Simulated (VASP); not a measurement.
# Rb (P4/mmm) in VASP: electric field gradients with PBE

Aim: the electric field gradients of Rb with PBE.

All numbers are computed with VASP 6.6.1; they aren't measurements. Logs are shortened: lines on timing, memory, paths and dates and some standing lists are left out, and cuts for length are marked.

## (1) The cell of the first run

The structure is tetragonal, space group P4/mmm (No. 123). Conventional cell: a = 4.602 Å, b = 4.602 Å, c = 4.671 Å, α = 90.00°, β = 90.00°, γ = 90.00°.

## (2) Electric field gradients, PBE (z stretched by +1 % at fixed volume)

File INCAR:

```
PREC = Accurate
ENCUT = 520
EDIFF = 1E-8
ISMEAR = -1
SIGMA = 0.08
LREAL = F
LASPH = T
NELM = 60
ALGO = Normal
ISIF = 2
LWAVE = F
LCHARG = F
GGA = PE
LEFG = T
NBANDS = 10
```

File KPOINTS:

```
regular mesh
0
Gamma
  10 10 10
```

File POSCAR:

```
Rb
1.0
    4.6017171955      0.0000000000      0.0000000000
    0.0000000000      4.6017171955      0.0000000000
    0.0000000000      0.0000000000      4.6709152313
Rb
1
Direct
    0.0000000000      0.0000000000      0.0000000000
```

Potentials or basis: VASP PAW PBE potentials, release 64 (Rb_sv).

Started as:

```console
cat potpaw_PBE.64/Rb_sv/POTCAR > POTCAR
mpirun -np 1 vasp_std > vasp.out
```

OUTCAR:

```text
PREC = Accurate
   ENCUT = 520
   EDIFF = 1E-8
   ISMEAR = -1
   LREAL = F
   LASPH = T
   NELM = 60
   ISIF = 2
   GGA = PE

 ion  position               nearest neighbor table
   1  0.000  0.000  0.000-

  LATTYP: Found a simple tetragonal cell.
 ALAT       =     4.6017171955
 C/A-ratio  =     1.0150374377

  Lattice vectors:

 A1 = (   4.6017171955,   0.0000000000,   0.0000000000)
 A2 = (   0.0000000000,   4.6017171955,   0.0000000000)
 A3 = (   0.0000000000,   0.0000000000,   4.6709152313)

Analysis of symmetry for initial positions (statically):
=====================================================================
 Subroutine PRICEL returns:
 Original cell was already a primitive cell.

 Routine SETGRP: Setting up the symmetry group for a
 simple tetragonal supercell.

 Subroutine GETGRP returns: Found 16 space group operations
 (whereof 16 operations were pure point group operations)
 out of a pool of 16 trial point group operations.

The static configuration has the point symmetry D_4h.

Analysis of symmetry for dynamics (positions and initial velocities):
=====================================================================
 Subroutine PRICEL returns:
 Original cell was already a primitive cell.

 Routine SETGRP: Setting up the symmetry group for a
 simple tetragonal supercell.

 Subroutine GETGRP returns: Found 16 space group operations
 (whereof 16 operations were pure point group operations)
 out of a pool of 16 trial point group operations.

The dynamic configuration has the point symmetry D_4h.

 Subroutine INISYM returns: Found 16 space group operations
 (whereof 16 operations are pure point group operations),
 and found     1 'primitive' translations

----------------------------------------------------------------------------------------

                                     Primitive cell

  volume of cell :      98.9104

  direct lattice vectors                    reciprocal lattice vectors
     4.601717196  0.000000000  0.000000000     0.217310182  0.000000000  0.000000000
     0.000000000  4.601717196  0.000000000     0.000000000  0.217310182  0.000000000
     0.000000000  0.000000000  4.670915231     0.000000000  0.000000000  0.214090805

  length of vectors
[... 115 lines left out ...]
 NGX is ok and might be reduce to    36
   NGX = 17   NGY = 17   NGZ = 17

 number of electron       9.0000000 magnetization

 Free energy of the ion-electron system (eV)
  ---------------------------------------------------
  ext. energy  EPLUGINS =         0.00000000
  ---------------------------------------------------
  free energy    TOTEN  =        -0.85084951 eV

  energy without entropy =       -0.83285311  energy(sigma->0) =       -0.84185131

 E-fermi :  -0.1374     XC(G=0):  -5.2566

 val. band max:       -0.1505634432   @ k =   0.1000   0.1000   0.5000
 cond. band min:      -0.1259848741   @ k =   0.4000   0.2000   0.2000
 fundamental gap:      0.0245785691
 Fermi energy:        -0.1373825028

 k-point     1 :       0.0000    0.0000    0.0000
  band No.  band energies     occupation
      1     -29.2286      2.00000
      2     -13.2646      2.00000
      3     -13.2592      2.00000
      4     -13.2592      2.00000
      5      -2.0118      2.00000
      6       2.1646      0.00000
      7       2.1999      0.00000
      8       5.3852      0.00000
      9       5.5916      0.00000
     10       5.5931      0.00000
[... 287 lines left out ...]
 k-point    24 :       0.2000    0.0000    0.1000
  band No.  band energies     occupation
      1     -29.2267      2.00000
      2     -13.3012      2.00000
      3     -13.2711      2.00000
      4     -13.2547      2.00000
      5      -1.5825      2.00000
      6       1.9610      0.00000
      7       2.3033      0.00000
      8       4.0240      0.00000
      9       4.6315      0.00000
     10       5.3057      0.00000

 [... further k-points ...]
[... 5 lines left out ...]
  --------------------------------------------------------------------------------------
  -------------------------------------------------------------------------------------
  Total        0.0204584      0.0204584     -0.0376074      0.0000000      0.0000000      0.0000000
  in kB        0.3313908      0.3313908     -0.6091758      0.0000000      0.0000000      0.0000000
  external PRESSURE =       0.0178686 kB  Pullay stress =       0.0000000 kB

 VOLUME and BASIS-vectors are now :
 -----------------------------------------------------------------------------
  energy-cutoff  :      520.00
  volume of cell :       98.91
      direct lattice vectors                 reciprocal lattice vectors
     4.601717196  0.000000000  0.000000000     0.217310182  0.000000000  0.000000000
     0.000000000  4.601717196  0.000000000     0.000000000  0.217310182  0.000000000
     0.000000000  0.000000000  4.670915231     0.000000000  0.000000000  0.214090805

 POSITION                                       TOTAL-FORCE (eV/Angst)
 -----------------------------------------------------------------------------------
      0.00000      0.00000      0.00000         0.000000      0.000000      0.000000
 -----------------------------------------------------------------------------------
    total drift:                                0.000000      0.000000     -0.000000

  FREE ENERGIE OF THE ION-ELECTRON SYSTEM (eV)
  ---------------------------------------------------
  free  energy   TOTEN  =        -0.8508495140 eV

  energy  without entropy=       -0.8328531116  energy(sigma->0) =       -0.84185131

 Electric field gradients (V/A^2)
---------------------------------------------------------------------
 ion       V_xx      V_yy      V_zz      V_xy      V_xz      V_yz
---------------------------------------------------------------------
   1       0.219     0.219    -0.439    -0.000     0.000    -0.000
---------------------------------------------------------------------

 Electric field gradients after diagonalization (V/A^2)
 (convention: |V_zz| > |V_xx| > |V_yy|)
----------------------------------------------------------------------
 ion       V_xx      V_yy      V_zz     asymmetry (V_yy - V_xx)/ V_zz
----------------------------------------------------------------------
   1       0.219     0.219    -0.439       0.000
----------------------------------------------------------------------

           NMR quadrupolar parameters

 Cq : quadrupolar parameter    Cq=e*Q*V_zz/h
 eta: asymmetry parameters     (V_yy - V_xx)/ V_zz
 Q  : nuclear electric quadrupole moment in mb (millibarn)
----------------------------------------------------------------------
 ion       Cq(MHz)       eta       Q (mb)
----------------------------------------------------------------------
   1      -0.001       0.000       1.000
----------------------------------------------------------------------
```

OSZICAR:

```text
N       E                     dE             d eps       ncg     rms          rms(c)
DAV:   1     0.446997659638E+02    0.44700E+02   -0.32142E+03  2520   0.646E+02
DAV:   2     0.211786566491E+01   -0.42582E+02   -0.41263E+02  2836   0.123E+02
DAV:   3    -0.695452949484E+00   -0.28133E+01   -0.28064E+01  3194   0.334E+01
DAV:   4    -0.849712216689E+00   -0.15426E+00   -0.15386E+00  3820   0.642E+00
DAV:   5    -0.851256609351E+00   -0.15444E-02   -0.15442E-02  3236   0.691E-01    0.104E+00
DAV:   6    -0.850780691429E+00    0.47592E-03   -0.21234E-03  3738   0.250E-01    0.633E-01
DAV:   7    -0.850763387704E+00    0.17304E-04   -0.34519E-03  3566   0.322E-01    0.536E-02
DAV:   8    -0.850834794369E+00   -0.71407E-04   -0.15088E-04  3180   0.920E-02    0.302E-02
DAV:   9    -0.850850389069E+00   -0.15595E-04   -0.18669E-05  3354   0.320E-02    0.785E-03
DAV:  10    -0.850849319925E+00    0.10691E-05   -0.90449E-06  3626   0.167E-02    0.922E-04
DAV:  11    -0.850849475309E+00   -0.15538E-06   -0.46982E-07  3232   0.408E-03    0.498E-04
DAV:  12    -0.850849510754E+00   -0.35446E-07   -0.71661E-08  2934   0.116E-03    0.242E-04
DAV:  13    -0.850849514009E+00   -0.32542E-08   -0.14093E-09  1870   0.246E-04
   1 F= -.85084951E+00 E0= -.84185131E+00  d E =-.179964E-01
```

stdout:

```text
POSCAR found type information on POSCAR Rb
 POSCAR found :  1 types and       1 ions
 scaLAPACK will be used
 LDA part: xc-table for (Slater+PW92), standard interpolation
 POSCAR, INCAR and KPOINTS ok, starting setup
 FFT: planning ... GRIDC
 FFT: planning ... GRID_SOFT
 FFT: planning ... GRID
 WAVECAR not read
 entering main loop
ion   1
```

Wall time 33 s (1 thread of Intel Xeon 6975P-C (Granite Rapids), shared host); peak memory 0.27 GiB.

What came out:

* Free energy: -0.8508 eV
* Pressure: 0.0 GPa

Stress tensor (GPa, compression positive):
```
 0.03  0.00  0.00
 0.00  0.03  0.00
 0.00  0.00 -0.06
```

Levels at points of the mesh, in eV from the Fermi level:
| k point | band 1 | band 2 | band 3 | band 4 | band 5 | band 6 | band 7 | band 8 |
| --- | --- | --- | --- | --- | --- | --- | --- | --- |
| (0.00, 0.00, 0.00) | -29.09 | -13.13 | -13.12 | -13.12 | -1.87 | 2.30 | 2.34 | 5.52 |
| (0.50, 0.00, 0.00) | -29.09 | -13.24 | -13.12 | -13.11 | -0.15 | 0.32 | 2.90 | 3.98 |
| (0.50, 0.50, 0.00) | -29.08 | -13.23 | -13.23 | -13.11 | 0.84 | 1.69 | 2.11 | 2.11 |
| (0.00, 0.00, 0.50) | -29.09 | -13.23 | -13.11 | -13.11 | -0.21 | 0.28 | 2.87 | 4.11 |
| (0.50, 0.00, 0.50) | -29.08 | -13.23 | -13.22 | -13.10 | 0.83 | 1.62 | 2.05 | 2.06 |
| (0.50, 0.50, 0.50) | -29.08 | -13.22 | -13.22 | -13.20 | 1.78 | 1.84 | 1.84 | 3.62 |

Electric field gradients, principal values (V/Å²):
```
atom  least  middle  greatest (by size)
1 Rb  0.219   0.219              -0.439
```

Caveat: without QUAD_EFG the Cq values of the log hold for a quadrupole moment of 1 mb, not for the nuclei.
